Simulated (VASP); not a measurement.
Input of a VASP 6.6.1 run:

File POSCAR:

```
Mg
1.0
    3.2093000000      0.0000000000      0.0000000000
   -1.6046500000      2.7793353284      0.0000000000
    0.0000000000      0.0000000000      5.2103000000
Mg
2
Direct
    0.3333333333      0.6666666667      0.2500000000
    0.6666666667      0.3333333333      0.7500000000
```

File INCAR.step1:

```
PREC = Accurate
ENCUT = 520
ISMEAR = -1
SIGMA = 0.05
LREAL = F
LASPH = T
NELM = 120
ALGO = Normal
ISIF = 2
LWAVE = T
LCHARG = F
GGA = PE
EDIFF = 1E-5
NBANDS = 9
GGA_COMPAT = F
```

The input INCAR.step2:

```
PREC = Accurate
ENCUT = 520
EDIFF = 1E-8
ISMEAR = -1
SIGMA = 0.05
LREAL = F
LASPH = T
NELM = 120
ALGO = Normal
ISIF = 2
LWAVE = F
LCHARG = F
GGA = PE
LHFCALC = T
HFSCREEN = 0.2079
PRECFOCK = Normal
LEFG = T
ISTART = 1
NBANDS = 9
GGA_COMPAT = F
```

KPOINTS

```
Automatic mesh
0
Gamma
  6 6 3
```

Potentials or basis: VASP PAW PBE potentials, release 64 (Mg).

Launch:

```bash
$ cat potpaw_PBE.64/Mg/POTCAR > POTCAR
$ cp INCAR.step1 INCAR
$ mpirun -np 1 vasp_std > vasp.out
$ cp INCAR.step2 INCAR
$ mpirun -np 1 vasp_std > vasp.out
```

(1) Predict the band gap on the k mesh.

(2) Estimate the pressure.

Answers

(1) zero (bands 2 and 3 overlap by 1.75 eV).

(2) -0.6 GPa.

Caveat: the k points lie up to 0.40 Å⁻¹ apart, too coarse for converged energies and pressures of a metal; without QUAD_EFG the Cq values of the log hold for a quadrupole moment of 1 mb, not for the nuclei; the PAW data sets were made with another functional, which shifts forces and pressure a little.

Time and hardware: the VASP run behind this (2 atoms in its input) took 3.5 min (wall time) on one MPI rank of Intel Xeon 8481C. The host was shared with other jobs, which can slow a run.
